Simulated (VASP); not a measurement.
## Y2SiClF: single point with PBE

Crystal: Y2SiClF.

```xyz
5
Lattice="4.0185 0.0000 0.0000 -2.0093 3.4801 0.0000 0.0000 0.0000 8.7007" Properties=species:S:1:pos:R:3 pbc="T T T"
Y     0.0000    0.0000    0.0000
Y     0.0000    2.3201    2.8178
Si    0.0000    0.0000    5.0207
Cl    2.0093    1.1600    4.4730
F     0.0000    0.0000    6.5387
```

- Program: VASP 6.6.1
- Task: single point
- Functional: PBE
- Potentials or basis: VASP PAW PBE potentials, release 64 (Y_sv, Si, Cl, F)
- Cutoff: 520 eV
- k mesh: 6 × 6 × 2
- Occupations: gaussian, width 0.1 eV
- Spin: no spin polarisation
- Dipole correction: no
- Further INCAR settings: ALGO = Normal; EDIFF = 1e-06; NBANDS = 28

```json
{
 "Pressure": "9.6 GPa",
 "Largest force": "7.338 eV/Å",
 "Band gap on the k mesh": "zero (bands 20 and 21 overlap by 0.90 eV)"
}
```

Forces on the atoms (eV/Å):
```
Y    0.000  0.000  1.807
Y    0.000  0.000 -0.134
Si   0.000  0.000 -7.338
Cl   0.000  0.000  0.303
F    0.000  0.000  5.362
```

Stress tensor (GPa, compression positive):
```
 5.88  0.00  0.00
 0.00  5.88  0.00
 0.00  0.00 16.97
```

Levels at points of the mesh, in eV from the Fermi level:
```tsv
k point	band 16	band 17	band 18	band 19	band 20	band 21	band 22	band 23	band 24	band 25
(0.00, 0.00, 0.00)	-7.39	-4.94	-3.05	-0.68	-0.42	-0.42	1.00	1.37	1.37	1.53
(0.50, 0.00, 0.00)	-6.83	-2.99	-1.09	-0.70	-0.10	0.75	0.87	1.51	2.01	2.56
(0.00, 0.00, 0.50)	-7.43	-4.84	-3.05	-0.94	-0.44	-0.44	1.12	1.33	1.33	1.51
(0.50, 0.00, 0.50)	-6.83	-2.97	-1.15	-0.70	-0.18	0.77	0.88	1.63	1.96	2.45
```

Run time: 97 s on 1 thread of Intel Xeon 8259CL, with other jobs on the host, peak memory 0.28 GiB.

Caveat: the k points lie up to 0.36 Å⁻¹ apart, too coarse for converged energies and pressures of a metal; forces of over 1 eV/Å act on the atoms, so gaps and moduli don't describe the material at rest.
